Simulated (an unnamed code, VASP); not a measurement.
## One calculation of Cu, two programs

```
CELL_PARAMETERS angstrom
-1.55420 1.55420 1.18587
1.55420 -1.55420 1.18587
1.55420 1.55420 -1.18587
ATOMIC_POSITIONS crystal
Cu 0.00000 0.00000 0.00000
```

Alike in both runs: task single point; functional r2SCAN; k mesh 26 × 26 × 26; occupations tetrahedron; no spin polarisation.

|  | VASP | unnamed code |
| --- | --- | --- |
| version | VASP 6.6.1 | unnamed code |
| potentials or method | VASP PAW PBE potentials, release 64 (Cu) | scalar-relativistic, plane waves, PAW |
| plane-wave cutoff (eV) | 520 | 500 |
| valence electrons in the cell | 11 | 19 |

The unnamed code gave:

| Quantity | Value |
| --- | --- |
| gap on the k mesh at the Fermi level (eV) | none |
| pressure (GPa) | 4.6 |
| traceless stress, the component that is largest in VASP (GPa) | 14.38 |

**Question.** Which values does VASP return?

**Answer.** gap on the k mesh at the Fermi level (eV): none; pressure (GPa): 5.2; traceless stress, the component that is largest in VASP (GPa): 14.50.

VASP's potentials were made for PBE, not for r2SCAN. A gap of «none» marks a metal or a gap that the smearing closes. VASP's potentials hold 11 valence electrons a cell and the unnamed code's 19, so a difference there can come from the potentials and not from the codes. The unnamed code's warnings: band table not solved further, tetrahedron derivatives may miss energy slope.

Time and hardware:

|  | VASP | unnamed code |
| --- | --- | --- |
| wall time | not given | 23 s |
| run on | 1 core | 1 thread |
| processor | Intel Xeon Platinum 8488C (Sapphire Rapids) | Intel Xeon at 2.7 GHz |
| launch command | `mpirun -np 1 vasp_std > vasp.out` | `dft run input.yaml --threads 1 --pin off --max-ram 2560MiB --backend cpu --events-out ev --progress --plain --runs-dir out` |

Each time is that of a single run on a shared host, so it is rough. A run may also have computed things that aren't shown. The unnamed code was a development build. These times show the scale of the cost.
